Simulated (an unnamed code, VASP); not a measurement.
InAs: VASP beside the unnamed code

File INCAR:

```
SYSTEM = InAs
ALGO = Normal
EDIFF = 1E-6
ENCUT = 520
GGA = PE
ISIF = 2
ISMEAR = -1
LASPH = .True.
LCHARG = .False.
LREAL = .False.
LWAVE = .False.
NBANDS = 16
NELM = 80
PREC = Accurate
SIGMA = 0.02
```

File KPOINTS:

```
k-points
0
Gamma
  8 8 8
  0 0 0
```

Contents of POSCAR:

```
InAs
1.0
   -0.0152729524      3.0545904709      3.0545904709
    3.0545904709     -0.0152729524      3.0545904709
    3.0393175185      3.0393175185      0.0000000000
In As
1 1
Direct
   -0.0008308215     -0.0008308215      0.0008308215
    0.2508308215      0.2508308215      0.2491691785
```

Input for the unnamed code:

```yaml
crystal:
  lattice:
    - [-0.0152729524, 3.0545904709, 3.0545904709]
    - [3.0545904709, -0.0152729524, 3.0545904709]
    - [3.0393175185, 3.0393175185, 0.0]
  atoms:
    - { symbol: In, position: [-0.0008308215, -0.0008308215, 0.0008308215] }
    - { symbol: As, position: [0.2508308215, 0.2508308215, 0.2491691785] }
kpoints:
  mp_grid: { grid: [8, 8, 8] }
  band_path:
    path:
      - [0.0, 0.0, 0.0]
      - [-0.5, -0.5, 0.0]
      - [-0.375, -0.375, 0.25]
      - [-0.375, 0.0, 0.375]
      - [0.0, 0.0, 0.5]
      - [-0.5, -0.25, 0.25]
      - [-0.007487, 0.007487, 0.0]
      - [-0.010417, -0.001383, 0.0]
    npoints: 1
hamiltonian:
  xc: pbe
scf:
  occupations: { method: fermi_dirac, width: 0.02 }
  n_extra_bands: 4
output:
  forces: true
  stress: true
  eigenvalues: true
```

Change from the starting cell: shear_xy strain -1.0%.

Alike in both runs: task single point; functional PBE; k mesh 8 × 8 × 8; occupations fermi-dirac, width 0.02 eV; no spin polarisation.

|  | VASP | unnamed code |
| --- | --- | --- |
| version | VASP 6.6.1 | unnamed code |
| potentials or method | VASP PAW PBE potentials, release 64 (In_d, As) | plane waves, PAW |
| plane-wave cutoff (eV) | 520 | 420 |
| valence electrons in the cell | 18 | 28 |

|  | VASP | unnamed code | unnamed code less VASP |
| --- | --- | --- | --- |
| pressure (GPa) | 2.1 | 2.0 | -0.06 |
| traceless stress, the component that is largest in VASP (GPa) | 0.35 | 0.34 | -0.001 |
| rms of the force components (eV/Å) | 0.004 | 0.004 | 0.0000 |

Atom by atom the forces differ by 0.000 eV/Å (rms over components). VASP's potentials hold 18 valence electrons a cell and the unnamed code's 28, so a difference there can come from the potentials and not from the codes.

How long it took:

- unnamed code: 9.8 s of wall time on 2 threads of an Arm Neoverse N1, started by `dft run input.yaml --threads 2 --pin off --max-ram 2211MiB --backend cpu --events-out ev --progress --plain --runs-dir out`.

Each time is that of a single run on a shared host, so it is rough. A run may also have computed things that aren't shown. The unnamed code was a development build.
